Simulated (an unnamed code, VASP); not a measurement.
InSb: VASP beside the unnamed code

```xyz
4
Lattice="4.6453 0.0000 0.0000 -2.3227 4.0230 0.0000 0.0000 0.0000 19.0491" Properties=species:S:1:pos:R:3 pbc="T T T"
In    0.0000    2.6820    5.2746
In   -2.3227    4.0230    9.5491
Sb    2.3227    1.3410    4.5000
Sb    0.0000    2.6820    8.7746
```

Alike in both runs: task single point; functional PBE; dispersion D3(BJ); k mesh 6 × 6 × 1; occupations gaussian, width 0.05 eV; no spin polarisation.

```csv
,VASP,unnamed code
version,VASP 6.6.1,unnamed code
potentials or method,"VASP PAW PBE potentials, release 64 (In_d, Sb), cutoff 400 eV","scalar-relativistic, plane waves, PAW"
valence electrons in the cell,36,56
```

```csv
,VASP,unnamed code,unnamed code less VASP
gap on the k mesh at the Fermi level (eV),0.06,0.07,+0.003
least direct gap on the mesh (eV),0.06,0.07,+0.003
rms of the force components (eV/Å),0.168,0.166,-0.0024
```

VASP's potentials hold 36 valence electrons a cell and the unnamed code's 56, so a difference there can come from the potentials and not from the codes.

Neither program's run includes spin-orbit coupling.

Run times:

|  | VASP | unnamed code |
| --- | --- | --- |
| wall time | not given | 4.8 s |
| run on | 1 core | 1 thread |
| processor | Intel Xeon Platinum 8559C (Emerald Rapids) | Intel Xeon Platinum 8559C (Emerald Rapids) |
| launch command | `mpirun -np 1 vasp_std > vasp.out` | `dft run input.yaml --threads 1 --pin off --max-ram 3072MiB --backend cpu --events-out ev --progress --plain --runs-dir out` |

Each time is that of a single run on a host shared with other jobs, which can slow it. A time includes anything else that the run computed. The unnamed code was a development build. These times show the scale of the cost.
